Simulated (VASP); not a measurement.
Crystal: B.

```
B
1.0
     2.10059    0.00000    0.00000
    -1.05030    1.81917    0.00000
     0.00000    0.00000    6.86053
B
4
Direct
  0.00000 0.00000 0.00000
  0.00000 0.00000 0.50000
  0.33333 0.66667 0.25000
  0.66667 0.33333 0.75000
```

This isn't the form of B at room conditions, which is rhombohedral.

```yaml
Program: VASP 6.6.1
Task: relaxation of cell and atoms
Functional: PBE
Potentials_or_basis: VASP PAW PBE potentials, release 64 (B_h)
Cutoff: 1230 eV
k_mesh: 17 × 17 × 5
Occupations: fermi-dirac, width 0.1 eV
Spin: no spin polarisation
```

At the start: pressure -21.3 GPa; volume 6.55 Å³/atom.

Task: Where does the relaxation end?

Result: Over 32 steps the energy falls by 686.5 meV/atom and the volume is 8.00 Å³/atom (+22.1 %); space group P6_3/mmc (No. 194, to 0.1 Å) before and after.

The path:
```
step  energy change (eV)  largest force (eV/Å)  pressure (GPa)  volume (Å³)
   1              0.0000                0.0000          -21.33        26.22
   2             -0.1777                0.0000            8.72        23.04
   3             -0.1921                0.0000            1.18        23.66
   4             -0.2210                0.0000            1.76        23.64
   5             -0.3462                0.0000            3.85        23.54
   6             -0.6424                0.0000           14.66        23.16
   7             -0.5412                0.0000           64.42        21.82
   8             -0.7435                0.0000           45.36        22.30
   9             -0.7774                0.0000           36.16        22.53
  10             -0.7613                0.0000           42.64        22.36
  11             -0.7632                0.0000           42.80        22.37
  12             -0.7683                0.0000           43.27        22.39
  13             -0.7773                0.0000           44.19        22.42
  14             -0.7938                0.0000           46.12        22.49
  15             -0.8149                0.0000           49.50        22.60
  16             -0.9392                0.0000           56.46        22.74
  17             -1.0106                0.0000           88.21        22.78
  18             -1.1169                0.0000           74.07        22.80
  19             -1.0909                0.0000           80.32        22.80
  20             -1.1456                0.0000           83.23        23.06
  21             -1.1510                0.0000           85.30        23.23
  22             -1.2581                0.0000           81.21        23.47
  23             -1.5522                0.0000           69.66        24.19
  24             -2.0270                0.0000           49.60        25.67
  25             -2.5903                0.0000           19.51        28.78
  26             -2.5790                0.0000          -16.05        35.66
  27             -2.7435                0.0000           -2.16        32.24
  28             -2.7450                0.0000           -0.50        31.91
  29             -2.7452                0.0000           -0.40        31.93
  30             -2.7458                0.0000           -0.12        31.96
  31             -2.7457                0.0000            0.46        32.04
  32             -2.7459                0.0000            0.14        32.00
```

Final structure:
```
CELL_PARAMETERS angstrom
1.71371 0.00000 0.00000
-0.85686 1.48412 0.00000
0.00000 0.00000 12.58200
ATOMIC_POSITIONS crystal
B 0.00000 0.00000 0.00000
B 0.00000 0.00000 0.50000
B 0.33333 0.66667 0.25000
B 0.66667 0.33333 0.75000
```

Caveat: the volume moved by over 15 % at a fixed basis, so the end points are rough; this functional lacks dispersion, which binds layers or chains, so the pressure and a relaxed spacing across them are unreliable.

Timing: the PBE cell relaxation behind this (4 atoms in its input) took 15 min of wall time on one MPI rank of Intel Xeon Platinum 8259CL (Skylake/Cascade Lake). Launch command: `mpirun -np 1 vasp_std > vasp.out`. The host was shared with other jobs, which can slow a run.
